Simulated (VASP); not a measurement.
Here is a VASP 6.6.1 calculation.

Contents of INCAR:

```
ALGO = Normal
EDIFF = 1E-6
ENCUT = 600
GGA = PS
GGA_COMPAT = False
ISIF = 2
ISMEAR = -1
ISPIN = 2
LASPH = True
LCHARG = False
LMAXMIX = 4
LORBIT = 11
LREAL = False
LWAVE = False
MAGMOM = 0 0 0 0
NBANDS = 30
NELM = 200
NUPDOWN = 0.0
PREC = Accurate
SIGMA = 0.08
```

Contents of KPOINTS:

```
k-points
0
Gamma
  11 11 11
```

The input POSCAR:

```
CrCuO2
1.0
    1.4867000000      0.8583466452      5.7000000000
   -1.4867000000      0.8583466452      5.7000000000
    0.0000000000     -1.7166932904      5.7000000000
Cr Cu O
1 1 2
Direct
    0.5000000000      0.5000000000      0.5000000000
    0.0000000000      0.0000000000      0.0000000000
    0.1079200000      0.1079200000      0.1079200000
    0.8920800000      0.8920800000      0.8920800000
```

Potentials or basis: VASP PAW PBE potentials, release 64 (Cr_pv, Cu, O).

The run is started by

```console
$ cat potpaw_PBE.64/Cr_pv/POTCAR potpaw_PBE.64/Cu/POTCAR potpaw_PBE.64/O/POTCAR > POTCAR
$ mpirun -np 1 vasp_std > vasp.out
```

Q: Predict the largest force.

A: 0.262 eV/Å.

Q: Predict the pressure.

A: -11.0 GPa.

Forces in eV/Å, atoms in the order of the input:
```
Cr   0.000  0.000  0.000
Cu   0.000  0.000  0.000
O    0.000  0.000 -0.262
O    0.000  0.000  0.262
```

Caveat: the stress differs along the axes, from -16 to -0 GPa; the PAW data sets were made with another functional, which shifts forces and pressure a little; the total moment is fixed, so each spin has its own Fermi level.

Time and hardware: a run of the PBEsol single point behind this (4 atoms in its input) took 21 min of wall time on one MPI rank of Intel Xeon Platinum 8259CL (Skylake/Cascade Lake). The host was shared with other jobs, which can slow a run.
